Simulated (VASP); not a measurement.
Here is a VASP 6.6.1 calculation.

Contents of INCAR:

```
SYSTEM = Co
PREC = Accurate
ENCUT = 520
EDIFF = 1E-6
ISMEAR = -1
SIGMA = 0.03
LREAL = .FALSE.
LASPH = .TRUE.
NELM = 200
ALGO = Normal
ISIF = 2
LWAVE = .FALSE.
LCHARG = .TRUE.
ISPIN = 2
MAGMOM = 1.8 1.8 1.8
LORBIT = 11
LMAXMIX = 4
GGA = PE
LELF = .TRUE.
LVHAR = .TRUE.
NBANDS = 24
GGA_COMPAT = .FALSE.
NELMDL = -8
```

The input KPOINTS:

```
Automatic mesh
0
G
  5 5 1
  0 0 0
```

Contents of POSCAR:

```
Co
1.0
    2.5000000000      0.0000000000      0.0000000000
   -1.2500000000      2.1650640000      0.0000000000
    0.0000000000      0.0000000000     17.0824830000
Co
3
Direct
    0.9964630000      0.9965560000      0.3831620000
    0.3264520000      0.6662370000      0.4968290000
    0.6699700000      0.3339420000      0.6213970000
```

Potentials or basis: VASP PAW PBE potentials, release 64 (Co).

Command:

```sh
$ cat potpaw_PBE.64/Co/POTCAR > POTCAR
$ mpirun -np 1 vasp_std > vasp.out
```

(1) What does it give for the net moment?

(2) Predict the site moments.

Results:

(1) 5.16 μB per cell.

(2) Co +1.73, +1.76, +1.75 μB.

Caveat: the k points lie up to 0.58 Å⁻¹ apart; there is no dipole correction, which matters where the two faces differ.

Run time: the PBE single point behind this (3 atoms in its input) took 2.5 min (wall time) on one MPI rank of Intel Xeon 8481C. The host was shared with other jobs, which can slow a run.
